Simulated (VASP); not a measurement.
# GdN (Pm-3m) in VASP: notebook, part 2 of 2

VASP 6.6.1.

## Step 4: Single point, RPBE, collinear spin, ferromagnetic start

INCAR

```
SYSTEM = GdN
PREC = Accurate ; ENCUT = 600
EDIFF = 1E-6 ; ISMEAR = 0
SIGMA = 0.05 ; LREAL = .False.
LASPH = .True. ; NELM = 200
ALGO = Normal ; ISIF = 2
LWAVE = .False. ; LCHARG = .True.
ISPIN = 2 ; MAGMOM = 7 0
LORBIT = 11 ; LMAXMIX = 6
GGA = RP ; LELF = .True.
LVHAR = .True. ; NBANDS = 22
GGA_COMPAT = .False.
```

KPOINTS

```
Automatic mesh
0
Gamma
  12 12 12
  0 0 0
```

POSCAR

```
GdN
1.0
    3.0188911066      0.0000000000      0.0000000000
    0.0000000000      3.0188911066      0.0000000000
    0.0000000000      0.0000000000      3.0188911066
Gd N
1 1
Direct
    0.0000000000      0.0000000000      0.0000000000
    0.5000000000      0.5000000000      0.5000000000
```

Run with:

```console
cat potpaw_PBE.64/Gd/POTCAR potpaw_PBE.64/N/POTCAR > POTCAR
mpirun -np 1 vasp_std > vasp.out
```

It took 6.4 min on 1 thread of Oxide Virtual Turin-like, shared host; peak memory 0.21 GiB.

It converged, with:

* Free energy: -20.7628 eV
* Pressure: 6.3 GPa
* Band gap on the k mesh: zero (filled and empty bands overlap)
* Net moment: 6.99 μB per cell
* Site moments: Gd +6.76; N -0.03 μB
* Valence electrons inside the program's atomic spheres: Gd 15.31; N 3.61

Levels at points of the mesh, in eV from the Fermi level:
Spin up:
```
           k point  band 11  band 12  band 13  band 14  band 15  band 16  band 17  band 18  band 19  band 20
(0.00, 0.00, 0.00)    -3.98    -3.76    -1.01    -1.01     0.29     0.29     0.29     4.54     7.40     7.40
(0.50, 0.00, 0.00)    -3.81    -3.76    -3.76    -1.35    -1.35     0.10     6.25     7.60     7.60     8.02
(0.50, 0.50, 0.00)    -3.78    -3.75    -1.67    -1.67     0.51     0.61     2.94     4.20     4.20    10.15
(0.50, 0.50, 0.50)    -3.98    -3.81    -3.81    -3.81    -3.67     7.95     7.95     7.95    10.48    10.48
```
Spin down:
| k point | band 4 | band 5 | band 6 | band 7 | band 8 | band 9 | band 10 | band 11 | band 12 | band 13 |
| --- | --- | --- | --- | --- | --- | --- | --- | --- | --- | --- |
| (0.00, 0.00, 0.00) | -19.10 | -13.63 | -0.36 | -0.36 | -0.36 | -0.07 | -0.07 | 1.40 | 1.40 | 1.40 |
| (0.50, 0.00, 0.00) | -18.86 | -11.65 | -4.60 | -1.20 | -1.20 | 1.05 | 1.18 | 1.23 | 1.44 | 1.44 |
| (0.50, 0.50, 0.00) | -18.66 | -12.78 | -1.91 | -1.91 | -0.48 | 1.37 | 1.37 | 1.57 | 1.71 | 1.71 |
| (0.50, 0.50, 0.50) | -20.40 | -11.77 | -4.69 | -4.69 | -4.69 | 1.39 | 1.39 | 1.39 | 1.68 | 1.70 |

Caveat: the cell stands under pressure; the PAW data sets were made with another functional, which shifts forces and pressure a little; spin-orbit coupling is left out, which moves the levels of the heavy elements; a cell with one magnetic atom can't hold antiferromagnetic order, which such compounds often take; semilocal functionals describe open f shells poorly, which spoils levels, moments and volumes. The state reached can hang on the start; a lower one may exist.

## Step 5: Single point, r2SCAN, collinear spin, ferromagnetic start

POSCAR is that of step 4.

INCAR.step1

```
SYSTEM = GdN
PREC     = Accurate       ! precision mode
ENCUT    = 800            ! plane-wave cutoff, eV
ISMEAR   = 0              ! smearing method
SIGMA    = 0.05           ! smearing width, eV
LREAL    = .FALSE.        ! projectors in reciprocal space
LASPH    = .TRUE.         ! aspherical terms in the spheres
NELM     = 200            ! most SCF steps
ISPIN    = 2              ! spin polarisation
MAGMOM   = 7 0            ! initial moments
LMAXMIX  = 6              ! l up to which the mixer works
NBANDS   = 22             ! bands
GGA      = PE             ! functional
ALGO     = Normal         ! electronic algorithm
EDIFF    = 1E-5           ! SCF threshold, eV
LWAVE    = .TRUE.         ! write WAVECAR
LCHARG   = .FALSE.        ! write CHGCAR
GGA_COMPAT= .FALSE.
```

INCAR.step2

```
SYSTEM = GdN
PREC     = Accurate       ! precision mode
ENCUT    = 800            ! plane-wave cutoff, eV
EDIFF    = 1E-6           ! SCF threshold, eV
ISMEAR   = 0              ! smearing method
SIGMA    = 0.05           ! smearing width, eV
LREAL    = .FALSE.        ! projectors in reciprocal space
LASPH    = .TRUE.         ! aspherical terms in the spheres
NELM     = 200            ! most SCF steps
ALGO     = Normal         ! electronic algorithm
ISIF     = 2              ! what is computed and relaxed
LWAVE    = .FALSE.        ! write WAVECAR
LCHARG   = .FALSE.        ! write CHGCAR
ISPIN    = 2              ! spin polarisation
MAGMOM   = 7 0            ! initial moments
LORBIT   = 11             ! projections on sites
LMAXMIX  = 6              ! l up to which the mixer works
METAGGA  = R2SCAN         ! meta-GGA
LMIXTAU  = .TRUE.       
NBANDS   = 22             ! bands
ISTART   = 1            
GGA_COMPAT= .FALSE.
```

KPOINTS

```
Automatic mesh
0
G
  12 12 12
  0 0 0
```

Potentials or basis: VASP PAW PBE potentials, release 64 (Gd, N).

Run with:

```console
cat potpaw_PBE.64/Gd/POTCAR potpaw_PBE.64/N/POTCAR > POTCAR
cp INCAR.step1 INCAR
mpirun -np 1 vasp_std > vasp.out
cp INCAR.step2 INCAR
mpirun -np 1 vasp_std > vasp.out
```

OUTCAR:

```text
SYSTEM = GdN
   PREC = Accurate
   ENCUT = 800
   EDIFF = 1E-6
   ISMEAR = 0
   LREAL = .FALSE.
   LASPH = .TRUE.
   NELM = 200
   ISIF = 2
   ISPIN = 2
   LORBIT = 11
   METAGGA = R2SCAN
   ISTART = 1

 ion  position               nearest neighbor table
   1  0.000  0.000  0.000-   2 2.61   2 2.61   2 2.61   2 2.61   2 2.61   2 2.61   2 2.61   2 2.61

   2  0.500  0.500  0.500-   1 2.61   1 2.61   1 2.61   1 2.61   1 2.61   1 2.61   1 2.61   1 2.61

  LATTYP: Found a simple cubic cell.
 ALAT       =     3.0188911066

  Lattice vectors:

 A1 = (   3.0188911066,   0.0000000000,   0.0000000000)
 A2 = (   0.0000000000,   3.0188911066,   0.0000000000)
 A3 = (   0.0000000000,   0.0000000000,   3.0188911066)

Analysis of symmetry for initial positions (statically):
=====================================================================
 Subroutine PRICEL returns:
 Original cell was already a primitive cell.

 Routine SETGRP: Setting up the symmetry group for a
[... 803 lines left out ...]
      6       4.8216      1.00000
[... 589 lines left out ...]
     21      18.8444      0.00000
     22      21.8851      0.00000

 [... further k-points ...]

------------------------ aborting loop because EDIFF is reached ----------------------------------------

  FORCE on cell =-STRESS in cart. coord.  units (eV):
  Direction    XX          YY          ZZ          XY          YZ          ZX
  --------------------------------------------------------------------------------------
  -------------------------------------------------------------------------------------
  Total        0.0595463      0.0595463      0.0595463      0.0000000      0.0000000      0.0000000
  in kB        3.4675525      3.4675525      3.4675525      0.0000000      0.0000000      0.0000000
  external PRESSURE =       3.4675525 kB  Pullay stress =       0.0000000 kB

 VOLUME and BASIS-vectors are now :
 -----------------------------------------------------------------------------
  energy-cutoff  :      800.00
  volume of cell :       27.51
      direct lattice vectors                 reciprocal lattice vectors
     3.018891107  0.000000000  0.000000000     0.331247456  0.000000000  0.000000000
     0.000000000  3.018891107  0.000000000     0.000000000  0.331247456  0.000000000
     0.000000000  0.000000000  3.018891107     0.000000000  0.000000000  0.331247456

 POSITION                                       TOTAL-FORCE (eV/Angst)
 -----------------------------------------------------------------------------------
      0.00000      0.00000      0.00000         0.000000      0.000000      0.000000
      1.50945      1.50945      1.50945         0.000000      0.000000      0.000000
 -----------------------------------------------------------------------------------
    total drift:                                0.000000      0.000000      0.000000

  FREE ENERGIE OF THE ION-ELECTRON SYSTEM (eV)
  ---------------------------------------------------
  free  energy   TOTEN  =       -52.1604788599 eV

  energy  without entropy=      -52.1600335591  energy(sigma->0) =      -52.16025621

 total charge

# of ion       s       p       d       f       tot
--------------------------------------------------
    1        2.043   5.666   0.551   7.028  15.289
    2        1.245   2.389   0.000   0.000   3.634
--------------------------------------------------
tot          3.288   8.055   0.551   7.028  18.923

 magnetization (x)

# of ion       s       p       d       f       tot
--------------------------------------------------
    1       -0.006  -0.125   0.111   6.811   6.790
    2       -0.004  -0.087   0.000   0.000  -0.091
--------------------------------------------------
tot         -0.010  -0.212   0.111   6.811   6.699
```

It took 20 min on 1 thread of Oxide Virtual Turin-like, shared host; peak memory 0.28 GiB.

Results:

```
Free energy                                           : -52.1605 eV
Pressure                                              : 0.3 GPa
Band gap on the k mesh                                : zero (filled and empty bands overlap)
Net moment                                            : 7.00 μB per cell
Site moments                                          : Gd +6.79; N -0.09 μB
Valence electrons inside the program's atomic spheres : Gd 15.29; N 3.63
```

Caveat: the PAW data sets were made with another functional, which shifts forces and pressure a little; spin-orbit coupling is left out, which moves the levels of the heavy elements; a cell with one magnetic atom can't hold antiferromagnetic order, which such compounds often take; semilocal functionals describe open f shells poorly, which spoils levels, moments and volumes.

## Step 6: Summary

```tsv
level	spin	cell	k mesh	cutoff (eV)	second try	gap on the mesh (eV)	pressure (GPa)	moment (μB)
r2SCAN	off	a = 3.019 Å, 2 atoms	12 × 12 × 12	880	not_converged	none	-1.4	-
PBE	collinear, ferromagnetic start	a = 3.036 Å, 2 atoms	6 × 6 × 6	600	-	none	-0.3	6.99
RPBE	collinear, ferromagnetic start	a = 3.019 Å, 2 atoms	12 × 12 × 12	600	-	none	6.3	6.99
r2SCAN	collinear, ferromagnetic start	a = 3.019 Å, 2 atoms	12 × 12 × 12	800	-	none	0.3	7.00
```

Alike in all rows: task single point; potentials or basis VASP PAW PBE potentials, release 64 (Gd, N); smearing gaussian 0.05 eV.

The pressure there spans -1.4 GPa (r2SCAN) to 6.3 GPa (RPBE); a positive pressure means that this level wants a larger cell, a negative one a smaller.

Caveats: spin-orbit coupling is left out, which moves the levels of the heavy elements; semilocal functionals describe open f shells poorly, which spoils levels, moments and volumes; the PAW data sets were made with another functional, which shifts forces and pressure a little (at least some runs); a cell with one magnetic atom can't hold antiferromagnetic order, which such compounds often take (at least some runs); an odd number of electrons without spin polarisation forces a metal (at least some runs); a magnetic or distorted state may lie lower (at least some runs); the cell stands under pressure (at least some runs).

Absolute energies hang on the potentials; compare differences alone.
